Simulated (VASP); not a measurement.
A run of VASP 6.6.1 is set up as follows.

INCAR

```
SYSTEM = Li17Nb16O48
PREC = Accurate
ENCUT = 520
EDIFF = 1E-6
ISMEAR = -1
SIGMA = 0.01
LREAL = Auto
LASPH = .True.
NELM = 60
ALGO = Normal
ISIF = 2
LWAVE = .False.
LCHARG = .True.
GGA = PE
LELF = .True.
LVHAR = .True.
NELECT = 546.0
NBANDS = 320
```

Contents of KPOINTS:

```
Automatic mesh
0
Gamma
  1 1 1
  0 0 0
```

The input POSCAR:

```
Li17Nb16O48
1.0
    5.1899002700      2.9963903200      9.3444465000
   -5.1899002700      2.9963903200      9.3444465000
    0.0000000000     -5.9927806400      9.3444465000
Li Nb O
17 16 48
Direct
    0.3601980101      0.3607083894      0.3595807358
    0.1098554535      0.1087576916      0.1088957276
    0.3600700844      0.3573949002      0.8603812871
    0.1091620391      0.1109610267      0.6089034333
    0.3603000518      0.8598871425      0.3577813230
    0.1086047494      0.6090308783      0.1113533870
    0.3600653241      0.8595982832      0.8598711062
    0.1088283263      0.6084524541      0.6090365385
    0.8637033737      0.3634229635      0.3640170744
    0.5924260300      0.0925328985      0.0929510288
    0.8607195516      0.3594515186      0.8604035564
    0.6092041617      0.1083848350      0.6097662547
    0.8596264330      0.8601564091      0.3610152928
    0.6086048675      0.6095150035      0.1091599998
    0.8576739045      0.8599231029      0.8602790923
    0.6112409880      0.6085033806      0.6093784640
    0.6679120850      0.1674443614      0.1676072980
    0.4968990464      0.5019599893      0.5020034802
    0.2502715594      0.2492168010      0.2495407198
    0.4987118597      0.5005332744      1.0000420038
    0.2482357877      0.2506237040      0.7482958200
    0.4998365242      0.9985864240      0.5008088280
    0.2482142601      0.7479636061      0.2510405418
    0.4967559696      0.9964726053      0.9968100326
    0.2498766778      0.7495917451      0.7500102134
    0.9992536764      0.4990620690      0.4994537386
    0.7564647350      0.2562976664      0.2565305087
    1.0021851839      0.5015934214      0.9970532604
    0.7494082286      0.2491009749      0.7505273560
    1.0019185700      0.9966101491      0.5023590060
    0.7493735173      0.7501251536      0.2495354545
    1.0007986531      0.9996239916      0.9988595681
    0.7509080992      0.7480040672      0.7482896248
    0.1418488787      0.3206174147      0.4444626377
    0.3216817344      0.4448996484      0.1408410063
    0.4577448430      0.1389995926      0.3118408089
    0.1978770644      0.0703102030      0.3918047924
    0.3884658496      0.1920650229      0.0711922813
    0.0730673576      0.3903075880      0.1949338069
    0.1383373911      0.3222318544      0.9454465645
    0.3204233660      0.4448321974      0.6415611747
    0.4437093140      0.1394314146      0.8188689040
    0.1915765357      0.0725361684      0.8920759545
    0.3877689731      0.1960281183      0.5704345847
    0.0694613774      0.3914950333      0.6953804399
    0.1414491018      0.8201424406      0.4452463887
    0.3187672908      0.9434998095      0.1398025264
    0.4452926175      0.6381150560      0.3226278329
    0.1952611592      0.5692233469      0.3918131089
    0.3919730357      0.6913503243      0.0728863633
    0.0703860343      0.8875981189      0.1963555472
    0.1393734469      0.8205708021      0.9461630570
    0.3208405438      0.9457681435      0.6395261363
    0.4460015103      0.6391571998      0.8209753162
    0.1951719354      0.5710853634      0.8905555339
    0.3904697304      0.6949239918      0.5714695125
    0.0713483473      0.8901839184      0.6953305746
    0.6421275170      0.3200033327      0.4507709983
    0.8201874188      0.4504347600      0.1422094256
    0.9506094707      0.1418233879      0.3204365086
    0.6943397842      0.0781685472      0.3845070475
    0.8843247498      0.1941779208      0.0784502360
    0.5782934739      0.3842124581      0.1944760385
    0.6392337326      0.3116345824      0.9577614769
    0.8208116470      0.4441242337      0.6420153595
    0.9451443433      0.1404414942      0.8218314224
    0.6922252705      0.0707771750      0.8886984550
    0.8905398760      0.1945661734      0.5732820177
    0.5705618297      0.3913534721      0.6980447662
    0.6406540439      0.8215378714      0.4452310591
    0.8118923887      0.9574108973      0.1393473590
    0.9443059441      0.6415633375      0.3210147695
    0.6948161821      0.5728809762      0.3905970991
    0.8915995367      0.6977239350      0.0706354953
    0.5710164650      0.8883396421      0.1923926475
    0.6396478586      0.8184934245      0.9438811493
    0.8224955926      0.9450554359      0.6385491776
    0.9450751424      0.6412032800      0.8205656998
    0.6961980336      0.5702017321      0.8879164447
    0.8917025554      0.6950698134      0.5695386655
    0.5727867922      0.8917564293      0.6916625621
```

Potentials or basis: VASP PAW PBE potentials, release 64 (Li_sv, Nb_sv, O).

Run with:

```console
$ cat potpaw_PBE.64/Li_sv/POTCAR potpaw_PBE.64/Nb_sv/POTCAR potpaw_PBE.64/O/POTCAR > POTCAR
$ mpirun -np 1 vasp_gam > vasp.out
```

Problem. What does it give for the largest force?

Solution. 0.042 eV/Å.

Forces on the atoms (eV/Å):
```
Li   0.001 -0.003 -0.002
Li  -0.002  0.001 -0.005
Li   0.000  0.001 -0.004
Li   0.001 -0.001 -0.004
Li   0.000 -0.001 -0.004
Li   0.003  0.003 -0.003
Li  -0.002 -0.001 -0.002
Li  -0.002  0.003 -0.004
Li  -0.001  0.002 -0.008
Li   0.002  0.001  0.022
Li   0.001  0.002 -0.003
Li  -0.001 -0.001 -0.003
Li   0.001  0.000 -0.007
Li   0.000  0.000 -0.002
Li   0.000  0.002 -0.004
Li  -0.003  0.000 -0.004
Li   0.001 -0.003 -0.001
Nb   0.005  0.003  0.034
Nb   0.004  0.003  0.037
Nb   0.000  0.009  0.034
Nb  -0.002 -0.005  0.041
Nb  -0.004 -0.005  0.039
Nb   0.005  0.005  0.037
Nb  -0.003 -0.003  0.032
Nb   0.001  0.000  0.038
Nb   0.002  0.002  0.035
Nb   0.000 -0.008  0.022
Nb   0.000  0.002  0.034
Nb  -0.002  0.001  0.038
Nb  -0.009  0.001  0.033
Nb  -0.002  0.000  0.037
Nb   0.008 -0.003  0.035
Nb  -0.007  0.000  0.040
O   -0.002  0.009 -0.009
O    0.008 -0.005 -0.011
O   -0.009 -0.006 -0.011
O   -0.007 -0.006 -0.012
O    0.000 -0.004 -0.018
O   -0.001  0.008 -0.011
O    0.001  0.010 -0.010
O    0.009 -0.007 -0.010
O   -0.006 -0.002 -0.016
O   -0.005  0.000 -0.011
O    0.012 -0.006 -0.013
O   -0.003  0.007 -0.015
O    0.001  0.011 -0.012
O    0.007 -0.005 -0.016
O   -0.011 -0.003 -0.010
O   -0.007 -0.006 -0.014
O    0.002 -0.009 -0.009
O   -0.001  0.011 -0.013
O    0.000  0.011 -0.009
O    0.009 -0.002 -0.008
O   -0.009 -0.007 -0.007
O   -0.010 -0.008 -0.011
O    0.010 -0.006 -0.011
O   -0.001  0.012 -0.011
O   -0.002  0.014 -0.012
O    0.013 -0.007 -0.012
O   -0.012 -0.007 -0.012
O   -0.008 -0.002 -0.002
O    0.007 -0.005 -0.001
O    0.005  0.009 -0.002
O   -0.002  0.008 -0.009
O    0.009 -0.003 -0.009
O   -0.010 -0.007 -0.011
O   -0.003  0.000 -0.014
O    0.008 -0.005 -0.013
O    0.000  0.009 -0.011
O    0.004  0.011 -0.012
O    0.007 -0.004 -0.010
O   -0.009 -0.003 -0.009
O   -0.010 -0.004 -0.009
O    0.011 -0.007 -0.011
O    0.004  0.002 -0.017
O    0.000  0.009 -0.017
O    0.010 -0.007 -0.011
O   -0.009 -0.006 -0.012
O   -0.007 -0.007 -0.015
O    0.011 -0.002 -0.014
O    0.005  0.008 -0.009
```

Caveat: the k points lie up to 0.73 Å⁻¹ apart; the cell carries a net charge on a neutralising background, which shifts energy and pressure.

The PBE single point behind this (81 atoms in its input) took 15 min of wall time on one MPI rank of Intel Xeon Platinum 8259CL (Skylake/Cascade Lake). The host was shared with other jobs, which can slow a run.
